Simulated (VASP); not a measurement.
Input of a VASP 6.6.1 run:

INCAR

```
SYSTEM = Cr
PREC = Accurate ; ENCUT = 520
EDIFF = 1E-6 ; ISMEAR = -1
SIGMA = 0.05 ; LREAL = .FALSE.
LASPH = .TRUE. ; NELM = 150
ALGO = Normal ; ISIF = 2
LWAVE = .FALSE. ; LCHARG = .TRUE.
ISPIN = 2 ; MAGMOM = 1.93 -1.93
LORBIT = 11 ; LMAXMIX = 4
GGA = RE ; LELF = .TRUE.
LVHAR = .TRUE. ; NBANDS = 23
```

The input KPOINTS:

```
regular mesh
0
G
  13 13 13
  0 0 0
```

File POSCAR:

```
Cr
1.0
    0.0000000000      2.5113148197      2.5113148197
    2.5113148197      0.0000000000      2.5113148197
    2.5113148197      2.5113148197      0.0000000000
Cr
2
Direct
    0.0000000000      0.0000000000      0.0000000000
    0.5000000000      0.5000000000      0.5000000000
```

Potentials or basis: VASP PAW PBE potentials, release 64 (Cr_pv).

The run is started by

```console
$ cat potpaw_PBE.64/Cr_pv/POTCAR > POTCAR
$ mpirun -np 1 vasp_std > vasp.out
```

**Question.** What does it give for the site moments?

**Answer.** Cr +2.77, -2.77 μB.

**Question.** What does it give for the pressure?

**Answer.** -3.6 GPa.

**Question.** Predict the band gap on the k mesh.

**Answer.** Zero (filled and empty bands overlap).

**Question.** What does it give for the net moment?

**Answer.** 0.00 μB per cell.

Caveat: the cell stands under tension; the antiferromagnetic order is the one typed at the start, and another may lie lower; the PAW data sets were made with another functional, which shifts forces and pressure a little.

The revPBE single point behind this (2 atoms in its input) took 1.8 min (wall time) on one MPI rank of Intel Xeon Platinum 8488C (Sapphire Rapids). The host was shared, so the time is rough.
